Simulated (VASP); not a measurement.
# GaAsH2 in VASP: single point with PBE+D3(BJ)

Aim: the single point of GaAsH2 with PBE+D3(BJ).

Everything below comes from runs of VASP 6.6.1. Logs are shortened: lines on timing, memory, paths and dates and some standing lists are left out, and cuts for length are marked.

## Step 1: The cell of the first run

The cell holds a slab with vacuum, 4 atoms: a = 3.936 Å, b = 3.936 Å, c = 20.833 Å, α = 90.00°, β = 90.00°, γ = 120.00°.

## Step 2: Single point, PBE+D3(BJ)

INCAR reads:

```
SYSTEM = GaAsH2
  ALGO = Normal
  DIPOL = 0.5 0.5 0.500
  EDIFF = 1E-6
  ENCUT = 400
  GGA = PE
  GGA_COMPAT = .False.
  IDIPOL = 3
  ISIF = 2
  ISMEAR = 0
  IVDW = 12
  LASPH = .True.
  LCHARG = .False.
  LDIPOL = .True.
  LREAL = .False.
  LWAVE = .False.
  NBANDS = 18
  NELM = 120
  NELMDL = -8
  PREC = Accurate
  SIGMA = 0.05
```

KPOINTS reads:

```
k-points
0
Gamma
  12 12 1
  0 0 0
```

POSCAR reads:

```
GaAsH2
1.0
    3.9355300000      0.0000000000      0.0000000000
   -1.9677650000      3.4082689600      0.0000000000
    0.0000000000      0.0000000000     20.8333333527
Ga As H
1 1 2
Direct
    0.3333333300      0.6666666700      0.5185599961
    0.6666666700      0.3333333300      0.4799999995
    0.3333333300      0.6666666700      0.5920000004
    0.6666666700      0.3333333300      0.4079999996
```

Potentials or basis: VASP PAW PBE potentials, release 64 (Ga_d, As, H).

Command:

```
$ cat potpaw_PBE.64/Ga_d/POTCAR potpaw_PBE.64/As/POTCAR potpaw_PBE.64/H/POTCAR > POTCAR
$ mpirun -np 1 vasp_std > vasp.out
```

OUTCAR:

```text
SYSTEM = GaAsH2
   EDIFF = 1E-6
   ENCUT = 400
   GGA = PE
   ISIF = 2
   ISMEAR = 0
   IVDW = 12
   LASPH = .True.
   LREAL = .False.
   NELM = 120
   NELMDL = -8
   PREC = Accurate
 IVDW          = 12

 ion  position               nearest neighbor table
   1  0.333  0.667  0.519-   3 1.53   2 2.41   2 2.41   2 2.41
   2  0.667  0.333  0.480-   4 1.50   1 2.41   1 2.41   1 2.41
   3  0.333  0.667  0.592-   1 1.53
   4  0.667  0.333  0.408-   2 1.50

  LATTYP: Found a hexagonal cell.
 ALAT       =     3.9355300000
 C/A-ratio  =     5.2936538034

  Lattice vectors:

 A1 = (   3.9355300000,   0.0000000000,   0.0000000000)
 A2 = (  -1.9677650000,   3.4082689600,   0.0000000000)
 A3 = (   0.0000000000,   0.0000000000,  20.8333333527)

Analysis of symmetry for initial positions (statically):
=====================================================================
 Subroutine PRICEL returns:
 Original cell was already a primitive cell.

 Routine SETGRP: Setting up the symmetry group for a
 hexagonal supercell.

 Subroutine GETGRP returns: Found  6 space group operations
 (whereof  6 operations were pure point group operations)
 out of a pool of 24 trial point group operations.

The static configuration has the point symmetry C_3v.

Analysis of symmetry for dynamics (positions and initial velocities):
=====================================================================
 Subroutine PRICEL returns:
 Original cell was already a primitive cell.

 Routine SETGRP: Setting up the symmetry group for a
 hexagonal supercell.

 Subroutine GETGRP returns: Found  6 space group operations
 (whereof  6 operations were pure point group operations)
 out of a pool of 24 trial point group operations.

The dynamic configuration has the point symmetry C_3v.

 Subroutine INISYM returns: Found  6 space group operations
 (whereof  6 operations are pure point group operations),
 and found     1 'primitive' translations

----------------------------------------------------------------------------------------

                                     Primitive cell

  volume of cell :     279.4447

  direct lattice vectors                    reciprocal lattice vectors
     3.935530000  0.000000000  0.000000000     0.254095382  0.146702037  0.000000000
    -1.967765000  3.408268960  0.000000000     0.000000000  0.293404075  0.000000000
     0.000000000  0.000000000 20.833333353     0.000000000  0.000000000  0.048000000

  length of vectors
     3.935530000  3.935530002 20.833333353     0.293404075  0.293404075  0.048000000

  position of ions in fractional coordinates (direct lattice)
     0.333333330  0.666666670  0.518559996
     0.666666670  0.333333330  0.480000000
     0.333333330  0.666666670  0.592000000
     0.666666670  0.333333330  0.408000000

  ion indices of the primitive-cell ions
   primitive index   ion index
                 1           1
                 2           2
                 3           3
                 4           4

----------------------------------------------------------------------------------------

 KPOINTS: k-points

Automatic generation of k-mesh.
 Grid dimensions read from file:
 generate k-points for:   12   12    1

 Generating k-lattice:

  Cartesian coordinates                     Fractional coordinates (reciprocal lattice)
     0.021174615  0.012225170  0.000000000     0.083333333  0.000000000  0.000000000
     0.000000000  0.024450340  0.000000000     0.000000000  0.083333333  0.000000000
     0.000000000  0.000000000  0.048000000     0.000000000  0.000000000  1.000000000

  Length of vectors
     0.024450340  0.024450340  0.048000000

  Shift w.r.t. Gamma in fractional coordinates (k-lattice)
     0.000000000  0.000000000  0.000000000

 Subroutine IBZKPT returns following result:
 ===========================================

 Found     19 irreducible k-points:

 Following reciprocal coordinates:
            Coordinates               Weight
  0.000000  0.000000  0.000000      1.000000
  0.083333  0.000000  0.000000      6.000000
  0.166667  0.000000  0.000000      6.000000
  0.250000  0.000000  0.000000      6.000000
  0.333333  0.000000  0.000000      6.000000
  0.416667 -0.000000  0.000000      6.000000
[... 11 lines left out ...]
  0.333333  0.250000  0.000000     12.000000
  0.333333  0.333333  0.000000      2.000000
   k-points           NKPTS =     19   k-points in BZ     NKDIM =     19   number of bands    NBANDS=     18
   number of dos      NEDOS =    301   number of ions     NIONS =      4
   total plane-waves  NPLWV = 109760
   dimension x,y,z NGX =    28 NGY =   28 NGZ =  140
   dimension x,y,z NGXF=    56 NGYF=   56 NGZF=  280
   ions per type =               1   1   2
   NGX,Y,Z   is equivalent  to a cutoff of  11.83, 11.83, 11.17 a.u.
   NGXF,Y,Z  is equivalent  to a cutoff of  23.66, 23.66, 22.34 a.u.
 SYSTEM =  GaAsH2
   PREC   = accura    normal or accurate (medium, high low for compatibility)
   ISTART =      0    job   : 0-new  1-cont  2-samecut
   ICHARG =      2    charge: 1-file 2-atom 10-const
   ISPIN  =      1    spin polarized calculation?
   LNONCOLLINEAR =      F non collinear calculations
   LSORBIT =      F    spin-orbit coupling
   LASPH  =      T    aspherical Exc in radial PAW
   ENCUT  =  400.0 eV  29.40 Ry    5.42 a.u.   6.42  6.42 33.97*2*pi/ulx,y,z
   NELM   =    120;   NELMIN=  2; NELMDL= -8     # of ELM steps
   EDIFF  = 0.1E-05   stopping-criterion for ELM
   LREAL  =      F    real-space projection
   EDIFFG = 0.1E-04   stopping-criterion for IOM
   NSW    =      0    number of steps for IOM
   IBRION =     -1    ionic relax: 0-MD 1-quasi-New 2-CG
   NFREE  =      0    steps in history (QN), initial steepest desc. (CG)
   ISIF   =      2    stress and relaxation
   ISYM   =      2    0-nonsym 1-usesym 2-fastsym
   POTIM  = 0.5000    time-step for ionic-motion
   TEBEG  =    0.0;   TEEND  =   0.0 temperature during run
   PSTRESS=    0.0 pullay stress
   NELECT =      20.0000    total number of electrons
   NUPDOWN=      -1.0000    fix difference up-down
   EMIN   =  10.00;   EMAX   =-10.00  energy-range for DOS
   EFERMI =   0.00;   METHOD = LEGACY
   ISMEAR =     0;   SIGMA  =   0.05  broadening in eV -4-tet -1-fermi 0-gaus
   EFERMI_NEDOS =   21; number of points for ismear=-14 and -15
   IALGO  =     38    algorithm
   IMIX   =      4    mixing-type and parameters
     AMIX     =   0.40;   BMIX     =  1.00
     AMIX_MAG =   1.60;   BMIX_MAG =  1.00
  volume/ion in A,a.u.               =      69.86       471.45
  Fermi-wavevector in a.u.,A,eV,Ry     =   0.679704  1.284453  6.285850  0.461997
  Thomas-Fermi vector in A             =   1.757979
   LORBIT       =      0    0 simple, 1 ext, 2 COOP (PROOUT), +10 PAW based schemes
   GGA     = PE    functional components
   LHFCALC =     F    Hartree Fock is set to
   AEXX    =    0.0000 exact exchange contribution
   IVDW    =    12    specifies the selected vdW correction
   LEPSILON=     F    determine dielectric tensor
   LRPA    =     F    only Hartree local field effects (RPA)
 non-spin polarized calculation
 Gauss-broadening in eV      SIGMA  =   0.05
  energy-cutoff  :      400.00
  volume of cell :      279.44
 maximum number of plane-waves:      5125
 NGX is ok and might be reduce to    28
   NGX = 13   NGY = 13   NGZ = 67

 number of electron      20.0000002 magnetization

 dipolmoment           0.000000      0.000000      0.100128 electrons x Angstroem

 Free energy of the ion-electron system (eV)
  ---------------------------------------------------
  ext. energy  EPLUGINS =         0.00000000
  ---------------------------------------------------
  free energy    TOTEN  =       -14.31052025 eV

  energy without entropy =      -14.31052025  energy(sigma->0) =      -14.31052025

 E-fermi :  -3.3234     XC(G=0):  -2.4453

 val. band max:       -3.6056267023   @ k =   0.0000   0.0000   0.0000
 cond. band min:      -1.5066330460   @ k =   0.0000   0.0000   0.0000
 fundamental gap:      2.0989936564
 Fermi energy:        -3.3233546337

 k-point     1 :       0.0000    0.0000    0.0000
  band No.  band energies     occupation
      1     -17.7037      2.00000
      2     -17.6812      2.00000
      3     -17.6812      2.00000
      4     -17.5331      2.00000
      5     -17.5331      2.00000
      6     -15.5742      2.00000
[... 10 lines left out ...]
     17       2.1331      0.00000
     18       3.3106      0.00000

 k-point     2 :       0.0833    0.0000    0.0000
  band No.  band energies     occupation
      1     -17.7130      2.00000
      2     -17.6785      2.00000
      3     -17.6747      2.00000
      4     -17.5356      2.00000
      5     -17.5335      2.00000
      6     -15.5081      2.00000
[... 10 lines left out ...]
     17       2.2161      0.00000
     18       3.3329      0.00000

 k-point     3 :       0.1667    0.0000    0.0000
  band No.  band energies     occupation
      1     -17.7309      2.00000
      2     -17.6709      2.00000
      3     -17.6639      2.00000
      4     -17.5419      2.00000
      5     -17.5345      2.00000
      6     -15.3174      2.00000
[... 10 lines left out ...]
     17       2.4340      0.00000
     18       3.2561      0.00000

 k-point     4 :       0.2500    0.0000    0.0000
  band No.  band energies     occupation
      1     -17.7508      2.00000
      2     -17.6604      2.00000
      3     -17.6536      2.00000
      4     -17.5494      2.00000
      5     -17.5358      2.00000
      6     -15.0265      2.00000
[... 10 lines left out ...]
     17       3.0793      0.00000
     18       3.3135      0.00000

 k-point     5 :       0.3333    0.0000    0.0000
  band No.  band energies     occupation
      1     -17.7686      2.00000
      2     -17.6498      2.00000
      3     -17.6450      2.00000
      4     -17.5559      2.00000
      5     -17.5371      2.00000
      6     -14.6849      2.00000
[... 10 lines left out ...]
     17       3.5469      0.00000
     18       3.9843      0.00000

 k-point     6 :       0.4167   -0.0000    0.0000
  band No.  band energies     occupation
      1     -17.7809      2.00000
      2     -17.6420      2.00000
      3     -17.6393      2.00000
      4     -17.5602      2.00000
      5     -17.5381      2.00000
      6     -14.3850      2.00000
[... 10 lines left out ...]
     17       4.1490      0.00000
     18       4.3631      0.00000

 k-point     7 :       0.5000    0.0000    0.0000
  band No.  band energies     occupation
      1     -17.7852      2.00000
      2     -17.6392      2.00000
      3     -17.6373      2.00000
      4     -17.5617      2.00000
      5     -17.5384      2.00000
      6     -14.2594      2.00000
[... 10 lines left out ...]
     17       4.3411      0.00000
     18       4.4977      0.00000

 k-point     8 :       0.0833    0.0833    0.0000
  band No.  band energies     occupation
      1     -17.7256      2.00000
      2     -17.6740      2.00000
      3     -17.6663      2.00000
      4     -17.5399      2.00000
      5     -17.5343      2.00000
      6     -15.3797      2.00000
[... 10 lines left out ...]
     17       2.3676      0.00000
     18       3.3053      0.00000
[... 124 lines left out ...]
     17       3.3908      0.00000
     18       4.0226      0.00000

 k-point    15 :       0.3333    0.1667    0.0000
  band No.  band energies     occupation
      1     -17.7795      2.00000
      2     -17.6468      2.00000
      3     -17.6363      2.00000
      4     -17.5578      2.00000
      5     -17.5417      2.00000
      6     -14.2783      2.00000
[... 10 lines left out ...]
     17       4.3130      0.00000
     18       4.5185      0.00000

 k-point    16 :       0.4167    0.1667    0.0000
  band No.  band energies     occupation
      1     -17.7827      2.00000
      2     -17.6432      2.00000
      3     -17.6362      2.00000
      4     -17.5585      2.00000
      5     -17.5425      2.00000
      6     -14.1661      2.00000
[... 10 lines left out ...]
     17       4.5674      0.00000
     18       4.8694      0.00000

 k-point    17 :       0.2500    0.2500    0.0000
  band No.  band energies     occupation
      1     -17.7775      2.00000
      2     -17.6492      2.00000
      3     -17.6361      2.00000
      4     -17.5561      2.00000
      5     -17.5432      2.00000
      6     -14.2844      2.00000
[... 10 lines left out ...]
     17       3.8377      0.00000
     18       4.3705      0.00000

 k-point    18 :       0.3333    0.2500    0.0000
  band No.  band energies     occupation
      1     -17.7812      2.00000
      2     -17.6445      2.00000
      3     -17.6369      2.00000
      4     -17.5554      2.00000
      5     -17.5461      2.00000
      6     -14.1109      2.00000
[... 10 lines left out ...]
     17       4.6263      0.00000
     18       4.8235      0.00000

 k-point    19 :       0.3333    0.3333    0.0000
  band No.  band energies     occupation
      1     -17.7817      2.00000
      2     -17.6425      2.00000
      3     -17.6385      2.00000
      4     -17.5522      2.00000
      5     -17.5498      2.00000
      6     -14.0466      2.00000
[... 10 lines left out ...]
     17       4.7775      0.00000
     18       4.9614      0.00000

------------------------ aborting loop because EDIFF is reached ----------------------------------------

 vacuum level on the upper side and lower side of the slab       (xc-potential included)         0.514        -0.785

 Edisp (eV)   -0.38351

 E8    (eV) :    -0.1657

  FORCE on cell =-STRESS in cart. coord.  units (eV):
  Direction    XX          YY          ZZ          XY          YZ          ZX
  --------------------------------------------------------------------------------------
  -------------------------------------------------------------------------------------
  Total       1.43971     1.43971     1.30532     0.00000     0.00000     0.00000
  in kB       8.25449     8.25449     7.48395     0.00000     0.00000     0.00000
  external pressure =        8.00 kB  Pullay stress =        0.00 kB

 VOLUME and BASIS-vectors are now :
 -----------------------------------------------------------------------------
  energy-cutoff  :      400.00
  volume of cell :      279.44
      direct lattice vectors                 reciprocal lattice vectors
     3.935530000  0.000000000  0.000000000     0.254095382  0.146702037  0.000000000
    -1.967765000  3.408268960  0.000000000     0.000000000  0.293404075  0.000000000
     0.000000000  0.000000000 20.833333353     0.000000000  0.000000000  0.048000000

 POSITION                                       TOTAL-FORCE (eV/Angst)
 -----------------------------------------------------------------------------------
     -0.00000      2.27218     10.80333         0.000000      0.000000     -0.086970
      1.96777      1.13609     10.00000        -0.000000      0.000000      0.114288
     -0.00000      2.27218     12.33333         0.000000     -0.000000      0.389581
      1.96777      1.13609      8.50000         0.000000     -0.000000     -0.416899
 -----------------------------------------------------------------------------------
    total drift:                                0.000002     -0.000002      0.001657

  FREE ENERGIE OF THE ION-ELECTRON SYSTEM (eV)
  ---------------------------------------------------
  free  energy   TOTEN  =       -14.6940273274 eV

  energy  without entropy=      -14.6940273274  energy(sigma->0) =      -14.69402733

 vacuum level on the upper side and lower side of the slab         2.061         0.725
```

Run time: 2.3 min. Hardware: 1 thread of Intel Xeon 8481C, shared host; peak memory 0.36 GiB.

Results:

* Free energy: -14.6940 eV
* Largest force: 0.417 eV/Å
* Band gap on the k mesh: 2.10 eV
* Dispersion energy per atom: -0.096 eV

Forces in eV/Å, atoms in the order of the input:
```
Ga   0.000  0.000 -0.087
As   0.000  0.000  0.114
H    0.000  0.000  0.390
H    0.000  0.000 -0.417
```

Levels at points of the mesh, in eV from the valence-band top:
```csv
k point,band 6,band 7,band 8,band 9,band 10,band 11,band 12,band 13,band 14,band 15
"(0.00, 0.00, 0.00)",-11.97,-6.09,-2.34,0.00,0.00,2.10,3.53,4.74,5.14,5.14
"(0.50, 0.00, 0.00)",-10.65,-6.42,-4.22,-2.20,-1.44,2.72,3.94,4.91,6.78,7.19
```
